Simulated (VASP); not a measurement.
# Er4Br (Cmmm) in VASP: further runs

The runs below take Er4Br through single point, with PBE.

Program: VASP 6.6.1. These are calculated values, not measurements. Logs are shortened: lines on timing, memory, paths and dates and some standing lists are left out, and cuts for length are marked.

## 1. The cell of the first run

Symmetry: Cmmm, No. 65, orthorhombic system. Conventional cell: a = 7.876 Å, b = 10.495 Å, c = 3.506 Å, α = 90.00°, β = 90.00°, γ = 90.00°. Within 3.7 Å of Er (site symmetry m2m) lie 1 Br at 2.82 Å and 6 Er at 3.40 to 3.51 Å. Er (site symmetry 2mm) has 2 Br at 2.91 Å and 7 Er at 3.24 to 3.51 Å within 3.8 Å. Br (site symmetry mmm) has 6 Er at 2.82 to 2.91 Å and 2 Br at 3.51 Å within 3.7 Å.

## 2. Single point, PBE (28.98 Å³/atom)

INCAR reads:

```
  PREC = Accurate
  ENCUT = 500
  EDIFF = 1E-6
  ISMEAR = 0
  SIGMA = 0.1
  LREAL = False
  LASPH = True
  NELM = 200
  ALGO = Normal
  ISIF = 2
  LWAVE = False
  LCHARG = False
  GGA = PE
  NBANDS = 30
  GGA_COMPAT = False
  LMAXMIX = 6
```

KPOINTS reads:

```
regular mesh
0
Gamma
  6 6 10
```

POSCAR reads:

```
Er4Br
1.0
    3.9381755193     -5.2474981077      0.0000000000
    3.9381755193      5.2474981077      0.0000000000
    0.0000000000      0.0000000000      3.5063845860
Er Br
4 1
Direct
    0.7689807313      0.2310192687      0.5000000000
    0.2055855500      0.2055855500      0.0000000000
    0.7944144500      0.7944144500      0.0000000000
    0.2310192687      0.7689807313      0.5000000000
    0.5000000000      0.5000000000      0.5000000000
```

Potentials or basis: VASP PAW PBE potentials, release 64 (Er_3, Br), 4f in core.

On the command line:

```sh
$ cat potpaw_PBE.64/Er_3/POTCAR potpaw_PBE.64/Br/POTCAR > POTCAR
$ mpirun -np 1 vasp_std > vasp.out
```

OUTCAR:

```text
PREC = Accurate
   ENCUT = 500
   EDIFF = 1E-6
   ISMEAR = 0
   LREAL = False
   LASPH = True
   NELM = 200
   ISIF = 2
   GGA = PE

 ion  position               nearest neighbor table
   1  0.769  0.231  0.500-   5 2.82   3 3.40   2 3.40   2 3.40   3 3.40
   2  0.206  0.206  0.000-   5 2.91   5 2.91   3 3.24   1 3.40   1 3.40   4 3.40   4 3.40
   3  0.794  0.794  0.000-   5 2.91   5 2.91   2 3.24   1 3.40   1 3.40   4 3.40   4 3.40
   4  0.231  0.769  0.500-   5 2.82   3 3.40   2 3.40   2 3.40   3 3.40
   5  0.500  0.500  0.500-   1 2.82   4 2.82   3 2.91   2 2.91   2 2.91   3 2.91

  LATTYP: Found a base centered orthorhombic cell.
 ALAT       =     7.8763510386
 B/A-ratio  =     1.3324693331
 C/A-ratio  =     0.4451788104

  Lattice vectors:

 A1 = (   3.9381755193,  -5.2474981077,   0.0000000000)
 A2 = (   3.9381755193,   5.2474981077,   0.0000000000)
 A3 = (   0.0000000000,   0.0000000000,   3.5063845860)

Analysis of symmetry for initial positions (statically):
=====================================================================
 Subroutine PRICEL returns:
 Original cell was already a primitive cell.

 Routine SETGRP: Setting up the symmetry group for a
 base centered orthorhombic supercell.

 Subroutine GETGRP returns: Found  8 space group operations
 (whereof  8 operations were pure point group operations)
 out of a pool of  8 trial point group operations.

The static configuration has the point symmetry D_2h.

Analysis of symmetry for dynamics (positions and initial velocities):
=====================================================================
 Subroutine PRICEL returns:
 Original cell was already a primitive cell.

 Routine SETGRP: Setting up the symmetry group for a
 base centered orthorhombic supercell.

 Subroutine GETGRP returns: Found  8 space group operations
 (whereof  8 operations were pure point group operations)
 out of a pool of  8 trial point group operations.

The dynamic configuration has the point symmetry D_2h.

 Subroutine INISYM returns: Found  8 space group operations
 (whereof  8 operations are pure point group operations),
 and found     1 'primitive' translations

----------------------------------------------------------------------------------------

                                     Primitive cell

  volume of cell :     144.9229

  direct lattice vectors                    reciprocal lattice vectors
     3.938175519 -5.247498108  0.000000000     0.126962345 -0.095283503  0.000000000
     3.938175519  5.247498108  0.000000000     0.126962345  0.095283503  0.000000000
     0.000000000  0.000000000  3.506384586     0.000000000  0.000000000  0.285194044

  length of vectors
     6.560904115  6.560904115  3.506384586     0.158739986  0.158739986  0.285194044

  position of ions in fractional coordinates (direct lattice)
     0.768980731  0.231019269  0.500000000
     0.205585550  0.205585550  0.000000000
     0.794414450  0.794414450  0.000000000
     0.231019269  0.768980731  0.500000000
     0.500000000  0.500000000  0.500000000

  ion indices of the primitive-cell ions
   primitive index   ion index
                 1           1
                 2           2
                 3           3
                 4           4
                 5           5

----------------------------------------------------------------------------------------

 KPOINTS: regular mesh

Automatic generation of k-mesh.
 Grid dimensions read from file:
 generate k-points for:    6    6   10

 Generating k-lattice:

  Cartesian coordinates                     Fractional coordinates (reciprocal lattice)
     0.021160391 -0.015880584  0.000000000     0.166666667  0.000000000  0.000000000
     0.021160391  0.015880584  0.000000000     0.000000000  0.166666667  0.000000000
     0.000000000  0.000000000  0.028519404     0.000000000  0.000000000  0.100000000

  Length of vectors
     0.026456664  0.026456664  0.028519404

  Shift w.r.t. Gamma in fractional coordinates (k-lattice)
     0.000000000  0.000000000  0.000000000

 Subroutine IBZKPT returns following result:
 ===========================================

 Found     78 irreducible k-points:

 Following reciprocal coordinates:
            Coordinates               Weight
  0.000000  0.000000  0.000000      1.000000
  0.166667  0.000000  0.000000      4.000000
  0.333333  0.000000  0.000000      4.000000
  0.500000 -0.000000  0.000000      2.000000
  0.166667  0.166667  0.000000      2.000000
  0.333333  0.166667  0.000000      4.000000
[... 16 lines left out ...]
  0.333333  0.333333  0.100000      4.000000
  0.500000  0.333333  0.100000      8.000000
 [... further k-points ...]
   k-points           NKPTS =     78   k-points in BZ     NKDIM =     78   number of bands    NBANDS=     30
   number of dos      NEDOS =    301   number of ions     NIONS =      5
   total plane-waves  NPLWV =  64512
   dimension x,y,z NGX =    48 NGY =   48 NGZ =   28
   dimension x,y,z NGXF=    96 NGYF=   96 NGZF=   56
   ions per type =               4   1
   NGX,Y,Z   is equivalent  to a cutoff of  12.16, 12.16, 13.28 a.u.
   NGXF,Y,Z  is equivalent  to a cutoff of  24.33, 24.33, 26.55 a.u.
 SYSTEM =  unknown system
   PREC   = accura    normal or accurate (medium, high low for compatibility)
   ISTART =      0    job   : 0-new  1-cont  2-samecut
   ICHARG =      2    charge: 1-file 2-atom 10-const
   ISPIN  =      1    spin polarized calculation?
   LNONCOLLINEAR =      F non collinear calculations
   LSORBIT =      F    spin-orbit coupling
   LASPH  =      T    aspherical Exc in radial PAW
   ENCUT  =  500.0 eV  36.75 Ry    6.06 a.u.  11.96 11.96  6.39*2*pi/ulx,y,z
   NELM   =    200;   NELMIN=  2; NELMDL= -5     # of ELM steps
   EDIFF  = 0.1E-05   stopping-criterion for ELM
   LREAL  =      F    real-space projection
   EDIFFG = 0.1E-04   stopping-criterion for IOM
   NSW    =      0    number of steps for IOM
   IBRION =     -1    ionic relax: 0-MD 1-quasi-New 2-CG
   NFREE  =      0    steps in history (QN), initial steepest desc. (CG)
   ISIF   =      2    stress and relaxation
   ISYM   =      2    0-nonsym 1-usesym 2-fastsym
   POTIM  = 0.5000    time-step for ionic-motion
   TEBEG  =    0.0;   TEEND  =   0.0 temperature during run
   PSTRESS=    0.0 pullay stress
   NELECT =      43.0000    total number of electrons
   NUPDOWN=      -1.0000    fix difference up-down
   EMIN   =  10.00;   EMAX   =-10.00  energy-range for DOS
   EFERMI =   0.00;   METHOD = LEGACY
   ISMEAR =     0;   SIGMA  =   0.10  broadening in eV -4-tet -1-fermi 0-gaus
   EFERMI_NEDOS =   21; number of points for ismear=-14 and -15
   IALGO  =     38    algorithm
   IMIX   =      4    mixing-type and parameters
     AMIX     =   0.40;   BMIX     =  1.00
     AMIX_MAG =   1.60;   BMIX_MAG =  1.00
  volume/ion in A,a.u.               =      28.98       195.60
  Fermi-wavevector in a.u.,A,eV,Ry     =   1.091906  2.063404 16.221672  1.192259
  Thomas-Fermi vector in A             =   2.228161
   LORBIT       =      0    0 simple, 1 ext, 2 COOP (PROOUT), +10 PAW based schemes
   GGA     = PE    functional components
   LHFCALC =     F    Hartree Fock is set to
   AEXX    =    0.0000 exact exchange contribution
   IVDW    =     0    specifies the selected vdW correction
   LEPSILON=     F    determine dielectric tensor
   LRPA    =     F    only Hartree local field effects (RPA)
 non-spin polarized calculation
 Gauss-broadening in eV      SIGMA  =   0.10
  energy-cutoff  :      500.00
  volume of cell :      144.92
 maximum number of plane-waves:      3709
   NGX = 23   NGY = 23   NGZ = 13

 number of electron      42.9999996 magnetization

 Free energy of the ion-electron system (eV)
  ---------------------------------------------------
  ext. energy  EPLUGINS =         0.00000000
  ---------------------------------------------------
  free energy    TOTEN  =       -21.13724240 eV

  energy without entropy =      -21.10633854  energy(sigma->0) =      -21.12179047

 E-fermi :   3.4737     XC(G=0):  -9.8297

 val. band max:        3.4705349566   @ k =   0.5000   0.5000   0.1000
 cond. band min:       3.4786676550   @ k =   0.1667   0.0000   0.2000
 fundamental gap:      0.0081326984
 Fermi energy:         3.4736562772

 k-point     1 :       0.0000    0.0000    0.0000
  band No.  band energies     occupation
      1     -21.6396      2.00000
      2     -21.4970      2.00000
      3     -21.4114      2.00000
      4     -21.2571      2.00000
      5     -21.1910      2.00000
      6     -21.1808      2.00000
[... 22 lines left out ...]
     29       6.3696      0.00000
     30       6.3789      0.00000

 k-point     2 :       0.1667    0.0000    0.0000
  band No.  band energies     occupation
      1     -21.6217      2.00000
      2     -21.4913      2.00000
      3     -21.4002      2.00000
      4     -21.2629      2.00000
      5     -21.2004      2.00000
      6     -21.1780      2.00000
[... 22 lines left out ...]
     29       6.1271      0.00000
     30       6.4420      0.00000

 k-point     3 :       0.3333    0.0000    0.0000
  band No.  band energies     occupation
      1     -21.5783      2.00000
      2     -21.4849      2.00000
      3     -21.3706      2.00000
      4     -21.2737      2.00000
      5     -21.2250      2.00000
      6     -21.1720      2.00000
[... 22 lines left out ...]
     29       6.3349      0.00000
     30       6.4223      0.00000

 k-point     4 :       0.5000   -0.0000    0.0000
  band No.  band energies     occupation
      1     -21.5478      2.00000
      2     -21.4897      2.00000
      3     -21.3474      2.00000
      4     -21.2815      2.00000
      5     -21.2403      2.00000
      6     -21.1686      2.00000
[... 616 lines left out ...]
     29       5.9074      0.00000
     30       6.1317      0.00000

 k-point    23 :       0.3333    0.3333    0.1000
  band No.  band energies     occupation
      1     -21.5207      2.00000
      2     -21.4409      2.00000
      3     -21.3384      2.00000
      4     -21.3157      2.00000
      5     -21.2879      2.00000
      6     -21.1764      2.00000
[... 22 lines left out ...]
     29       6.4055      0.00000
     30       6.5478      0.00000

 k-point    24 :       0.5000    0.3333    0.1000
  band No.  band energies     occupation
      1     -21.5170      2.00000
      2     -21.4430      2.00000
      3     -21.3357      2.00000
      4     -21.3225      2.00000
      5     -21.2798      2.00000
      6     -21.1760      2.00000
[... 22 lines left out ...]
     29       6.1827      0.00000
     30       6.7015      0.00000

 [... further k-points ...]

------------------------ aborting loop because EDIFF is reached ----------------------------------------

  FORCE on cell =-STRESS in cart. coord.  units (eV):
  Direction    XX          YY          ZZ          XY          YZ          ZX
  --------------------------------------------------------------------------------------
  -------------------------------------------------------------------------------------
  Total        1.5314823      1.6615868      1.6391092     -0.0000000      0.0000000      0.0000000
  in kB       16.9311190     18.3694736     18.1209752     -0.0000000      0.0000000      0.0000000
  external PRESSURE =      17.8071893 kB  Pullay stress =       0.0000000 kB

 VOLUME and BASIS-vectors are now :
 -----------------------------------------------------------------------------
  energy-cutoff  :      500.00
  volume of cell :      144.92
      direct lattice vectors                 reciprocal lattice vectors
     3.938175519 -5.247498108  0.000000000     0.126962345 -0.095283503  0.000000000
     3.938175519  5.247498108  0.000000000     0.126962345  0.095283503  0.000000000
     0.000000000  0.000000000  3.506384586     0.000000000  0.000000000  0.285194044

 POSITION                                       TOTAL-FORCE (eV/Angst)
 -----------------------------------------------------------------------------------
      3.93818     -2.82295      1.75319        -0.000000      0.024786      0.000000
      1.61926      0.00000      0.00000         0.039591     -0.000000      0.000000
      6.25709      0.00000      0.00000        -0.039591     -0.000000      0.000000
      3.93818      2.82295      1.75319        -0.000000     -0.024786      0.000000
      3.93818      0.00000      1.75319        -0.000000     -0.000000      0.000000
 -----------------------------------------------------------------------------------
    total drift:                                0.000000      0.000000     -0.000000

  FREE ENERGIE OF THE ION-ELECTRON SYSTEM (eV)
  ---------------------------------------------------
  free  energy   TOTEN  =       -21.1372424043 eV

  energy  without entropy=      -21.1063385377  energy(sigma->0) =      -21.12179047
```

Run time: 3.3 min. Hardware: 1 thread of Intel Xeon 6975P-C (Granite Rapids), shared host; peak memory 0.42 GiB.

What came out:

```
Free energy            : -21.1372 eV
Pressure               : 1.8 GPa
Largest force          : 0.040 eV/Å
Band gap on the k mesh : zero (an odd number of electrons rules out a gap without spin polarisation)
```

Forces on the atoms (eV/Å):
```
Er   0.000  0.025  0.000
Er   0.040  0.000  0.000
Er  -0.040  0.000  0.000
Er   0.000 -0.025  0.000
Br   0.000  0.000  0.000
```

Caveat: spin-orbit coupling is left out, which moves the levels of the heavy elements; the 4f electrons are frozen in the core, so they carry no moment and show no levels; an odd number of electrons without spin polarisation forces a metal; a magnetic or distorted state may lie lower; the run has no spin polarisation. Spin polarisation is off, so any magnetic state and its effect on volume and gap are missing.

## 3. Single point, PBE

This run uses another cell than the first one, of 29.88 Å³/atom.

INCAR reads:

```
  ALGO = Normal
  EDIFF = 1E-6
  ENCUT = 500
  GGA = PE
  GGA_COMPAT = F
  ISIF = 2
  ISMEAR = 0
  LASPH = T
  LCHARG = F
  LMAXMIX = 6
  LREAL = F
  LWAVE = F
  NBANDS = 30
  NELM = 200
  PREC = Accurate
  SIGMA = 0.1
```

KPOINTS reads:

```
k-points
0
Gamma
  6 6 10
```

POSCAR reads:

```
Er4Br
1.0
    3.9836150657     -5.2917048776      0.0000000000
    3.9836150657      5.2917048776      0.0000000000
    0.0000000000      0.0000000000      3.5437427818
Er Br
4 1
Direct
    0.7696315901      0.2303684099      0.5000000000
    0.2047409042      0.2047409042      0.0000000000
    0.7952590958      0.7952590958      0.0000000000
    0.2303684099      0.7696315901      0.5000000000
    0.5000000000      0.5000000000      0.5000000000
```

Potentials or basis: VASP PAW PBE potentials, release 64 (Er_3, Br), 4f in core.

On the command line:

```sh
$ cat potpaw_PBE.64/Er_3/POTCAR potpaw_PBE.64/Br/POTCAR > POTCAR
$ mpirun -np 1 vasp_std > vasp.out
```

Wall time 2.8 min (1 thread of Intel Xeon 6975P-C (Granite Rapids), shared host); peak memory 0.44 GiB.

It converged, with:

| Quantity | Value |
| --- | --- |
| Free energy | -21.1649 eV |
| Pressure | 0.3 GPa |
| Largest force | 0.046 eV/Å |
| Band gap on the k mesh | zero (an odd number of electrons rules out a gap without spin polarisation) |

Forces on the atoms (eV/Å):
```
Er   0.000  0.027  0.000
Er   0.046  0.000  0.000
Er  -0.046  0.000  0.000
Er   0.000 -0.027  0.000
Br   0.000  0.000  0.000
```

Stress tensor (GPa, compression positive):
```
0.22 0.00 0.00
0.00 0.34 0.00
0.00 0.00 0.34
```

Levels at points of the mesh, in eV from the Fermi level:
```tsv
k point	band 18	band 19	band 20	band 21	band 22	band 23	band 24	band 25	band 26	band 27
(0.00, 0.00, 0.00)	-1.50	-1.40	-0.69	-0.64	-0.38	1.61	1.72	1.81	1.98	2.15
(0.50, 0.00, 0.00)	-2.72	-1.46	-0.94	-0.49	-0.09	1.05	1.48	1.52	1.53	1.95
(0.50, 0.50, 0.00)	-2.49	-1.07	-0.88	0.00	0.07	0.11	0.54	1.03	1.25	2.58
(0.00, 0.00, 0.50)	-0.96	-0.29	-0.08	-0.01	0.00	0.17	0.27	0.58	1.28	1.37
(0.50, 0.00, 0.50)	-1.02	-0.81	-0.59	-0.44	-0.02	0.14	0.93	1.18	1.67	1.89
(0.50, 0.50, 0.50)	-1.01	-0.98	-0.97	-0.74	-0.72	0.68	1.44	2.09	2.15	2.48
```

Caveat: spin-orbit coupling is left out, which moves the levels of the heavy elements; the 4f electrons are frozen in the core, so they carry no moment and show no levels; an odd number of electrons without spin polarisation forces a metal; a magnetic or distorted state may lie lower; the run has no spin polarisation.

## 4. Single point, PBE

This run uses another cell than the first one, of 29.88 Å³/atom.

INCAR reads:

```
SYSTEM = Er4Br
ALGO = Normal
EDIFF = 1E-6
ENCUT = 500
GGA = PE
GGA_COMPAT = .FALSE.
ISIF = 2
ISMEAR = 0
LASPH = .TRUE.
LCHARG = .TRUE.
LELF = .TRUE.
LMAXMIX = 6
LREAL = .FALSE.
LVHAR = .TRUE.
LWAVE = .FALSE.
NBANDS = 30
NELM = 200
PREC = Accurate
SIGMA = 0.1
```

KPOINTS reads:

```
k-points
0
G
  6 6 10
  0 0 0
```

POSCAR reads:

```
Er4Br
1.0
    3.9822327563     -5.2928460550      0.0000000000
    3.9822327563      5.2928460550      0.0000000000
    0.0000000000      0.0000000000      3.5436985127
Er Br
4 1
Direct
    0.7696714849      0.2303285151      0.5000000000
    0.2047746052      0.2047746052      0.0000000000
    0.7952253948      0.7952253948      0.0000000000
    0.2303285151      0.7696714849      0.5000000000
    0.5000000000      0.5000000000      0.5000000000
```

On the command line:

```sh
$ cat potpaw_PBE.64/Er_3/POTCAR potpaw_PBE.64/Br/POTCAR > POTCAR
$ mpirun -np 1 vasp_std > vasp.out
```

Wall time 2.6 min (1 thread of Intel Xeon 6975P-C (Granite Rapids), shared host); peak memory 0.43 GiB.

It converged, with:

- Free energy: -21.1648 eV
- Pressure: 0.3 GPa
- Largest force: 0.045 eV/Å
- Band gap on the k mesh: zero (an odd number of electrons rules out a gap without spin polarisation)

Forces on the atoms (eV/Å):
```
Er   0.000  0.031  0.000
Er   0.045  0.000  0.000
Er  -0.045  0.000  0.000
Er   0.000 -0.031  0.000
Br   0.000  0.000  0.000
```

Stress tensor (GPa, compression positive):
```
0.24 0.00 0.00
0.00 0.32 0.00
0.00 0.00 0.34
```

Levels at points of the mesh, in eV from the Fermi level:
```tsv
k point	band 18	band 19	band 20	band 21	band 22	band 23	band 24	band 25	band 26	band 27
(0.00, 0.00, 0.00)	-1.50	-1.40	-0.69	-0.64	-0.38	1.61	1.72	1.82	1.98	2.15
(0.50, 0.00, 0.00)	-2.72	-1.46	-0.94	-0.49	-0.09	1.05	1.48	1.52	1.53	1.95
(0.50, 0.50, 0.00)	-2.49	-1.07	-0.88	0.00	0.07	0.11	0.54	1.03	1.25	2.58
(0.00, 0.00, 0.50)	-0.96	-0.29	-0.08	-0.01	0.00	0.17	0.27	0.58	1.28	1.38
(0.50, 0.00, 0.50)	-1.03	-0.81	-0.59	-0.44	-0.02	0.14	0.93	1.18	1.67	1.89
(0.50, 0.50, 0.50)	-1.01	-0.98	-0.97	-0.74	-0.72	0.68	1.44	2.09	2.15	2.48
```

Caveat: spin-orbit coupling is left out, which moves the levels of the heavy elements; the 4f electrons are frozen in the core, so they carry no moment and show no levels; an odd number of electrons without spin polarisation forces a metal; a magnetic or distorted state may lie lower; the run has no spin polarisation. Spin polarisation is off, so any magnetic state and its effect on volume and gap are missing.
